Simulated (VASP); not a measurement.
Here is a VASP 6.6.1 calculation.

File INCAR:

```
SYSTEM = MnO2
  ALGO = Normal
  EDIFF = 1E-6
  ENCUT = 520
  GGA = PE
  ISIF = 2
  ISMEAR = 0
  LASPH = .True.
  LCHARG = .True.
  LELF = .True.
  LREAL = .False.
  LVHAR = .True.
  LWAVE = .False.
  NBANDS = 34
  NELM = 80
  PREC = Accurate
  SIGMA = 0.3
```

KPOINTS

```
k-points
0
Gamma
  5 5 7
  0 0 0
```

File POSCAR:

```
MnO2
1.0
    4.3983000000      0.0000000000      0.0000000000
    0.0000000000      4.3983000000      0.0000000000
    0.0000000000      0.0000000000      2.8730000000
Mn O
2 4
Direct
    0.0000000000      0.0000000000      0.0000000000
    0.5000000000      0.5000000000      0.5000000000
    0.3051500000      0.3051500000      0.0000000000
    0.1948500000      0.8051500000      0.5000000000
    0.6948500000      0.6948500000      0.0000000000
    0.8051500000      0.1948500000      0.5000000000
```

Potentials or basis: VASP PAW PBE potentials, release 64 (Mn_pv, O).

Command:

```sh
$ cat potpaw_PBE.64/Mn_pv/POTCAR potpaw_PBE.64/O/POTCAR > POTCAR
$ mpirun -np 1 vasp_std > vasp.out
```

**Question.** Predict the pressure.

**Answer.** -4.7 GPa.

**Question.** What does it give for the band gap on the k mesh?

**Answer.** Zero (band 25 reaches 5.54 eV, above the bottom of band 26 at 4.79 eV).

**Question.** What does it give for the largest force?

**Answer.** 0.282 eV/Å.

Forces in eV/Å, atoms in the order of the input:
```
Mn   0.000  0.000  0.000
Mn   0.000  0.000  0.000
O   -0.199 -0.199  0.000
O    0.199 -0.199  0.000
O    0.199  0.199  0.000
O   -0.199  0.199  0.000
```

Caveat: the run has no spin polarisation; semilocal functionals often make such compounds metallic where correlation or magnetic order opens a gap, which also shifts bond lengths. Spin polarisation is off, so any magnetic state and its effect on volume and gap are missing.

Run time: the PBE single point behind this (6 atoms in its input) took 35 s on one MPI rank of Intel Xeon 6975P-C. The host was shared, so the time is rough.
